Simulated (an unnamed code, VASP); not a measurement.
# One calculation of SnO, two programs

```
CELL_PARAMETERS angstrom
3.82015 0.00030 0.00000
-0.00031 3.82015 0.00000
0.00000 0.00000 22.22608
ATOMIC_POSITIONS crystal
Sn 0.99995 0.99995 0.20246
Sn 0.49995 0.49995 0.30878
Sn 0.49995 0.49995 0.50675
Sn 0.99995 0.99995 0.61307
O 0.99995 0.49995 0.25562
O 0.49995 0.99995 0.25562
O 0.49994 0.99994 0.55991
O 0.99994 0.49994 0.55991
```

Alike in both runs: task single point; functional PBE; dispersion D3(BJ); k mesh 7 × 7 × 1; occupations gaussian, width 0.05 eV; no spin polarisation.

|  | VASP | unnamed code |
| --- | --- | --- |
| version | VASP 6.6.1 | unnamed code |
| potentials or method | VASP PAW PBE potentials, release 64 (Sn_d, O_h) | scalar-relativistic, plane waves, PAW |
| plane-wave cutoff (eV) | 1000 | 420 |
| valence electrons in the cell | 80 | 80 |

|  | VASP | unnamed code | unnamed code less VASP |
| --- | --- | --- | --- |
| gap on the k mesh at the Fermi level (eV) | 2.55 | 2.56 | +0.007 |
| least direct gap on the mesh (eV) | 2.59 | 2.63 | +0.040 |
| rms of the force components (eV/Å) | 0.030 | 0.008 | -0.0218 |

The unnamed code's warnings: structure snapped to symmetry.

Run times:

- unnamed code: 16 s of wall time on 1 thread of an Arm Neoverse V2, started by `dft run input.yaml --threads 1 --pin off --max-ram 3072MiB --backend cpu --events-out ev --progress --plain --runs-dir out`.

Each time is that of a single run on a shared host, so it is rough. A run may also have computed things that aren't shown. The unnamed code was a development build. These times show the scale of the cost.
